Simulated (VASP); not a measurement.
A run of VASP 6.6.1 is set up as follows.

Contents of INCAR:

```
SYSTEM = Mn2ZnAs2
PREC = Accurate
ENCUT = 520
EDIFF = 1E-6
ISMEAR = 0
SIGMA = 0.1
LREAL = .FALSE.
LASPH = .TRUE.
NELM = 150
ALGO = Normal
ISIF = 2
LWAVE = .FALSE.
LCHARG = .TRUE.
ISPIN = 2
MAGMOM = 4 -4 0 0 0
LORBIT = 11
LMAXMIX = 4
GGA = PE
LVHAR = .TRUE.
NBANDS = 36
KPAR = 2
```

Contents of KPOINTS:

```
regular mesh
0
G
  12 12 6
  0 0 0
```

POSCAR

```
Mn2ZnAs2
1.0
    4.3315035354      0.0000000000      0.0000000000
   -2.1657517677      3.7511920982      0.0000000000
    0.0000000000      0.0000000000      6.9447757042
Mn Zn As
2 1 2
Direct
    0.3333333333      0.6666666667      0.3694400000
    0.6666666667      0.3333333333      0.6305600000
    0.0000000000      0.0000000000      0.0000000000
    0.3333333333      0.6666666667      0.7679300000
    0.6666666667      0.3333333333      0.2320700000
```

Potentials or basis: VASP PAW PBE potentials, release 64 (Mn_pv, Zn, As).

Run with:

```sh
$ cat potpaw_PBE.64/Mn_pv/POTCAR potpaw_PBE.64/Zn/POTCAR potpaw_PBE.64/As/POTCAR > POTCAR
$ mpirun -np 2 vasp_std > vasp.out
```

Q: What does it give for the pressure?

A: -8.7 GPa.

Q: Predict the largest force.

A: 0.662 eV/Å.

Q: What does it give for the net moment?

A: 0.00 μB per cell.

Q: Estimate the site moments.

A: Mn +4.02, -4.02; Zn +0.00; As +0.01, -0.01 μB.

Stress tensor (GPa, compression positive):
```
-8.25  0.00  0.00
 0.00 -8.25  0.00
 0.00  0.00 -9.49
```

Caveat: the cell stands under tension; the antiferromagnetic order is the one typed at the start, and another may lie lower.

Cost: the PBE single point behind this (5 atoms in its input) needed 4.3 min on 2 MPI ranks of Intel Xeon Platinum 8559C (Emerald Rapids). The host was shared with other jobs.
